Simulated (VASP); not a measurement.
# BaO (Fm-3m) in VASP: relaxation of cell and atoms with PBEsol

Aim: the relaxation of cell and atoms of BaO with PBEsol.

Everything below comes from runs of VASP 6.6.1. Logs are shortened: lines on timing, memory, paths and dates and some standing lists are left out, and cuts for length are marked.

## Step 1: The cell of the first run

The structure is cubic, space group Fm-3m (No. 225). Conventional cell: a = 5.500 Å, b = 5.500 Å, c = 5.500 Å, α = 90.00°, β = 90.00°, γ = 90.00°. Ba (site symmetry m-3m) has 6 O at 2.75 Å within 3.6 Å. O (site symmetry m-3m) has 6 Ba at 2.75 Å within 3.6 Å.

## Step 2: Relaxation of cell and atoms, PBEsol

INCAR reads:

```
SYSTEM = BaO
PREC = Accurate
ENCUT = 1340
EDIFF = 1E-7
ISMEAR = 0
SIGMA = 0.01
LREAL = .FALSE.
LASPH = .TRUE.
NELM = 120
ALGO = Normal
ISIF = 3
LWAVE = .FALSE.
LCHARG = .FALSE.
GGA = PS
IBRION = 2
NSW = 80
EDIFFG = -0.02
GGA_COMPAT = .FALSE.
NELMIN = 4
```

KPOINTS reads:

```
Automatic mesh
0
G
  4 4 4
  0 0 0
```

POSCAR reads:

```
BaO
1.0
    0.0000000000      2.7500000000      2.7500000000
    2.7500000000      0.0000000000      2.7500000000
    2.7500000000      2.7500000000      0.0000000000
Ba O
1 1
Direct
    0.0000000000      0.0000000000      0.0000000000
    0.5000000000      0.5000000000      0.5000000000
```

Potentials or basis: VASP PAW PBE potentials, release 64 (Ba_sv, O_h).

Launch:

```
> cat potpaw_PBE.64/Ba_sv/POTCAR potpaw_PBE.64/O_h/POTCAR > POTCAR
> mpirun -np 1 vasp_std > vasp.out
```

OUTCAR:

```text
SYSTEM = BaO
   PREC = Accurate
   ENCUT = 1340
   EDIFF = 1E-7
   ISMEAR = 0
   LREAL = .FALSE.
   LASPH = .TRUE.
   NELM = 120
   ISIF = 3
   GGA = PS
   IBRION = 2
   NSW = 80
   EDIFFG = -0.02
   NELMIN = 4

 ion  position               nearest neighbor table
   1  0.000  0.000  0.000-   2 2.75   2 2.75   2 2.75   2 2.75   2 2.75   2 2.75
   2  0.500  0.500  0.500-   1 2.75   1 2.75   1 2.75   1 2.75   1 2.75   1 2.75

  LATTYP: Found a face centered cubic cell.
 ALAT       =     5.5000000000

  Lattice vectors:

 A1 = (   0.0000000000,   2.7500000000,   2.7500000000)
 A2 = (   2.7500000000,   0.0000000000,   2.7500000000)
 A3 = (   2.7500000000,   2.7500000000,   0.0000000000)

Analysis of symmetry for initial positions (statically):
=====================================================================
 Subroutine PRICEL returns:
 Original cell was already a primitive cell.

 Routine SETGRP: Setting up the symmetry group for a
 face centered cubic supercell.

 Subroutine GETGRP returns: Found 48 space group operations
 (whereof 48 operations were pure point group operations)
 out of a pool of 48 trial point group operations.

The static configuration has the point symmetry O_h .

Analysis of symmetry for dynamics (positions and initial velocities):
=====================================================================
 Subroutine PRICEL returns:
 Original cell was already a primitive cell.

 Routine SETGRP: Setting up the symmetry group for a
 face centered cubic supercell.

 Subroutine GETGRP returns: Found 48 space group operations
 (whereof 48 operations were pure point group operations)
 out of a pool of 48 trial point group operations.

The dynamic configuration has the point symmetry O_h .

 Subroutine INISYM returns: Found 48 space group operations
 (whereof 48 operations are pure point group operations),
 and found     1 'primitive' translations

----------------------------------------------------------------------------------------

                                     Primitive cell

  volume of cell :      41.5938

  direct lattice vectors                    reciprocal lattice vectors
     0.000000000  2.750000000  2.750000000    -0.181818182  0.181818182  0.181818182
     2.750000000  0.000000000  2.750000000     0.181818182 -0.181818182  0.181818182
     2.750000000  2.750000000  0.000000000     0.181818182  0.181818182 -0.181818182

  length of vectors
     3.889087297  3.889087297  3.889087297     0.314918329  0.314918329  0.314918329

  position of ions in fractional coordinates (direct lattice)
     0.000000000  0.000000000  0.000000000
     0.500000000  0.500000000  0.500000000

  ion indices of the primitive-cell ions
   primitive index   ion index
                 1           1
                 2           2

----------------------------------------------------------------------------------------

 KPOINTS: Automatic mesh

Automatic generation of k-mesh.
 Grid dimensions read from file:
 generate k-points for:    4    4    4

 Generating k-lattice:

  Cartesian coordinates                     Fractional coordinates (reciprocal lattice)
    -0.045454545  0.045454545  0.045454545     0.250000000  0.000000000  0.000000000
     0.045454545 -0.045454545  0.045454545     0.000000000  0.250000000  0.000000000
     0.045454545  0.045454545 -0.045454545     0.000000000  0.000000000  0.250000000

  Length of vectors
     0.078729582  0.078729582  0.078729582

  Shift w.r.t. Gamma in fractional coordinates (k-lattice)
     0.000000000  0.000000000  0.000000000

 Subroutine IBZKPT returns following result:
 ===========================================

 Found      8 irreducible k-points:

 Following reciprocal coordinates:
            Coordinates               Weight
  0.000000  0.000000  0.000000      1.000000
  0.250000  0.000000  0.000000      8.000000
  0.500000  0.000000  0.000000      4.000000
  0.250000  0.250000  0.000000      6.000000
  0.500000  0.250000  0.000000     24.000000
 -0.250000  0.250000  0.000000     12.000000
  0.500000  0.500000  0.000000      3.000000
 -0.250000  0.500000  0.250000      6.000000
   k-points           NKPTS =      8   k-points in BZ     NKDIM =      8   number of bands    NBANDS=     12
   number of dos      NEDOS =    301   number of ions     NIONS =      2
   total plane-waves  NPLWV = 110592
   dimension x,y,z NGX =    48 NGY =   48 NGZ =   48
   dimension x,y,z NGXF=    96 NGYF=   96 NGZF=   96
   ions per type =               1   1
   NGX,Y,Z   is equivalent  to a cutoff of  20.52, 20.52, 20.52 a.u.
   NGXF,Y,Z  is equivalent  to a cutoff of  41.04, 41.04, 41.04 a.u.
 SYSTEM =  BaO
   PREC   = accura    normal or accurate (medium, high low for compatibility)
   ISTART =      0    job   : 0-new  1-cont  2-samecut
   ICHARG =      2    charge: 1-file 2-atom 10-const
   ISPIN  =      1    spin polarized calculation?
   LNONCOLLINEAR =      F non collinear calculations
   LSORBIT =      F    spin-orbit coupling
   LASPH  =      T    aspherical Exc in radial PAW
   ENCUT  = 1340.0 eV  98.49 Ry    9.92 a.u.  11.61 11.61 11.61*2*pi/ulx,y,z
   NELM   =    120;   NELMIN=  4; NELMDL= -5     # of ELM steps
   EDIFF  = 0.1E-06   stopping-criterion for ELM
   LREAL  =      F    real-space projection
   EDIFFG = -.2E-01   stopping-criterion for IOM
   NSW    =     80    number of steps for IOM
   IBRION =      2    ionic relax: 0-MD 1-quasi-New 2-CG
   NFREE  =      1    steps in history (QN), initial steepest desc. (CG)
   ISIF   =      3    stress and relaxation
   ISYM   =      2    0-nonsym 1-usesym 2-fastsym
   POTIM  = 0.5000    time-step for ionic-motion
   TEBEG  =    0.0;   TEEND  =   0.0 temperature during run
   PSTRESS=    0.0 pullay stress
   NELECT =      16.0000    total number of electrons
   NUPDOWN=      -1.0000    fix difference up-down
   EMIN   =  10.00;   EMAX   =-10.00  energy-range for DOS
   EFERMI =   0.00;   METHOD = LEGACY
   ISMEAR =     0;   SIGMA  =   0.01  broadening in eV -4-tet -1-fermi 0-gaus
   EFERMI_NEDOS =   21; number of points for ismear=-14 and -15
   IALGO  =     38    algorithm
   IMIX   =      4    mixing-type and parameters
     AMIX     =   0.40;   BMIX     =  1.00
     AMIX_MAG =   1.60;   BMIX_MAG =  1.00
  volume/ion in A,a.u.               =      20.80       140.34
  Fermi-wavevector in a.u.,A,eV,Ry     =   1.190617  2.249940 19.287200  1.417569
  Thomas-Fermi vector in A             =   2.326698
   LORBIT       =      0    0 simple, 1 ext, 2 COOP (PROOUT), +10 PAW based schemes
   GGA     = PS    functional components
   LHFCALC =     F    Hartree Fock is set to
   AEXX    =    0.0000 exact exchange contribution
   IVDW    =     0    specifies the selected vdW correction
   LEPSILON=     F    determine dielectric tensor
   LRPA    =     F    only Hartree local field effects (RPA)
 conjugate gradient relaxation of ions
 non-spin polarized calculation
 Gauss-broadening in eV      SIGMA  =   0.01
  energy-cutoff  :     1340.00
  volume of cell :       41.59
 maximum number of plane-waves:      4656
 NGX is ok and might be reduce to    48

--------------------------------------- Ionic step        1  -------------------------------------------

 number of electron      16.0000000 magnetization

 Free energy of the ion-electron system (eV)
  ---------------------------------------------------
  ext. energy  EPLUGINS =         0.00000000
  ---------------------------------------------------
  free energy    TOTEN  =       -12.39781290 eV

  energy without entropy =      -12.39781290  energy(sigma->0) =      -12.39781290

------------------------ aborting loop because EDIFF is reached ----------------------------------------

  FORCE on cell =-STRESS in cart. coord.  units (eV):
  Direction    XX          YY          ZZ          XY          YZ          ZX
  --------------------------------------------------------------------------------------
  -------------------------------------------------------------------------------------
  Total        0.3708262      0.3708262      0.3708262     -0.0000000      0.0000000     -0.0000000
  in kB       14.2840995     14.2840995     14.2840995     -0.0000000      0.0000000     -0.0000000
  external PRESSURE =      14.2840995 kB  Pullay stress =       0.0000000 kB

 VOLUME and BASIS-vectors are now :
 -----------------------------------------------------------------------------
  energy-cutoff  :     1340.00
  volume of cell :       41.59
      direct lattice vectors                 reciprocal lattice vectors
     0.000000000  2.750000000  2.750000000    -0.181818182  0.181818182  0.181818182
     2.750000000  0.000000000  2.750000000     0.181818182 -0.181818182  0.181818182
     2.750000000  2.750000000  0.000000000     0.181818182  0.181818182 -0.181818182
[... 37 lines left out ...]
 POSITION                                       TOTAL-FORCE (eV/Angst)
 -----------------------------------------------------------------------------------
      5.54920      2.77460      2.77460        -0.000000     -0.000000     -0.000000
      2.77460      2.77460      2.77460         0.000000      0.000000      0.000000
 -----------------------------------------------------------------------------------
    total drift:                               -0.000000     -0.000000     -0.000000

  FREE ENERGIE OF THE ION-ELECTRON SYSTEM (eV)
  ---------------------------------------------------
  free  energy   TOTEN  =       -12.4002713866 eV

  energy  without entropy=      -12.4002713866  energy(sigma->0) =      -12.40027139

--------------------------------------- Ionic step        3  -------------------------------------------

 number of electron      15.9999999 magnetization

 Free energy of the ion-electron system (eV)
  ---------------------------------------------------
  ext. energy  EPLUGINS =         0.00000000
  ---------------------------------------------------
  free energy    TOTEN  =       -12.40108153 eV

  energy without entropy =      -12.40108153  energy(sigma->0) =      -12.40108153

 E-fermi :   2.0250     XC(G=0):  -9.8713

 val. band max:        1.9168674868   @ k =   0.5000   0.5000   0.0000
 cond. band min:       3.7691182978   @ k =   0.5000   0.5000   0.0000
 fundamental gap:      1.8522508110
 Fermi energy:         2.0250316504

 k-point     1 :       0.0000    0.0000    0.0000
  band No.  band energies     occupation
      1     -23.9308      2.00000
      2     -13.0182      2.00000
      3      -8.4136      2.00000
      4      -8.4136      2.00000
      5      -8.4136      2.00000
      6       1.5557      2.00000
      7       1.5557      2.00000
      8       1.5557      2.00000
      9       5.2949      0.00000
     10       6.5435      0.00000
     11       6.5435      0.00000
     12       6.5435      0.00000

 k-point     2 :       0.2500    0.0000    0.0000
  band No.  band energies     occupation
      1     -23.8011      2.00000
      2     -13.3946      2.00000
      3      -8.5325      2.00000
      4      -8.4768      2.00000
      5      -8.4768      2.00000
      6       0.5544      2.00000
      7       0.9150      2.00000
      8       0.9150      2.00000
      9       6.2986      0.00000
     10       7.5605      0.00000
     11       7.6346      0.00000
     12       7.6346      0.00000
[... 110 lines left out ...]
 POSITION                                       TOTAL-FORCE (eV/Angst)
 -----------------------------------------------------------------------------------
      0.00000      0.00000      0.00000         0.000000     -0.000000     -0.000000
      2.76633      2.76633      2.76633        -0.000000      0.000000      0.000000
 -----------------------------------------------------------------------------------
    total drift:                               -0.000000     -0.000000     -0.000000

  FREE ENERGIE OF THE ION-ELECTRON SYSTEM (eV)
  ---------------------------------------------------
  free  energy   TOTEN  =       -12.4010815327 eV

  energy  without entropy=      -12.4010815327  energy(sigma->0) =      -12.40108153

 reached required accuracy - stopping structural energy minimisation
```

It took 54 s on 1 thread of AMD EPYC 7R13 (Zen 3), shared host; peak memory 0.33 GiB.

Results:

* Free energy: -12.4011 eV
* Relaxed volume: 21.17 Å³/atom
* Relaxed cell: a = 3.912 Å, b = 3.912 Å, c = 3.912 Å, α = 60.00°, β = 60.00°, γ = 60.00°
* Space group after relaxing (to 0.1 Å): Fm-3m (No. 225)
* Energy gained by relaxing: 1.6 meV/atom
* Ionic steps: 3
* Pressure after relaxing: 0.0 GPa
* Band gap on the k mesh: 1.85 eV

Step by step:
```csv
step,energy change (eV),largest force (eV/Å),pressure (GPa),volume (Å³)
1,0.0000,0.0000,1.43,41.59
2,-0.0025,0.0000,-0.67,42.72
3,-0.0033,0.0000,0.00,42.34
```

Final structure:
```xyz
2
Lattice="0.0000 2.7663 2.7663 2.7663 0.0000 2.7663 2.7663 2.7663 0.0000" Properties=species:S:1:pos:R:3 pbc="T T T"
Ba    0.0000    0.0000    0.0000
O     2.7663    2.7663    2.7663
```

Caveat: the k points lie up to 0.49 Å⁻¹ apart in the final cell; the PAW data sets were made with another functional, which shifts forces and pressure a little; spin-orbit coupling is left out, which moves the levels of the heavy elements.
